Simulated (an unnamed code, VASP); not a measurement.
# TiO in VASP and in the unnamed code

```
CELL_PARAMETERS angstrom
3.03100 0.00000 0.00000
-1.51550 2.62492 0.00000
0.00000 0.00000 3.23770
ATOMIC_POSITIONS crystal
Ti 0.66667 0.33333 0.00000
O 0.95714 0.91428 0.50000
```

Alike in both runs: task single point; functional r2SCAN; k mesh 12 × 12 × 10; occupations gaussian, width 0.03 eV; no spin polarisation.

```csv
,VASP,unnamed code
version,VASP 6.6.1,unnamed code
potentials or method,"VASP PAW PBE potentials, release 64 (Ti_sv, O), cutoff 660 eV","scalar-relativistic, plane waves, PAW"
valence electrons in the cell,18,18
```

The unnamed code gave:

| Item | Value |
| --- | --- |
| gap on the k mesh at the Fermi level (eV) | 0.16 |
| least direct gap on the mesh (eV) | 0.63 |
| rms of the force components (eV/Å) | 0.212 |

Problem. What did VASP give for the same quantities?

Solution. gap on the k mesh at the Fermi level (eV): 0.17; least direct gap on the mesh (eV): 0.62; rms of the force components (eV/Å): 0.227.

VASP's potentials were made for PBE, not for r2SCAN. Atom by atom the forces differ by 0.015 eV/Å (rms over components). The functional is the same, so the differences come from potentials, cutoffs and numerics.

How long it took:

- unnamed code: 24 s of wall time on 1 thread of an AMD EPYC (Zen 3), started by `dft run input.yaml --threads 1 --pin off --max-ram 2560MiB --backend cpu --events-out ev --progress --plain --runs-dir out`.

Each run was timed once on a shared host, so it is rough. A run may also have computed things that aren't shown. The unnamed code was a development build. These times show the scale of the cost.
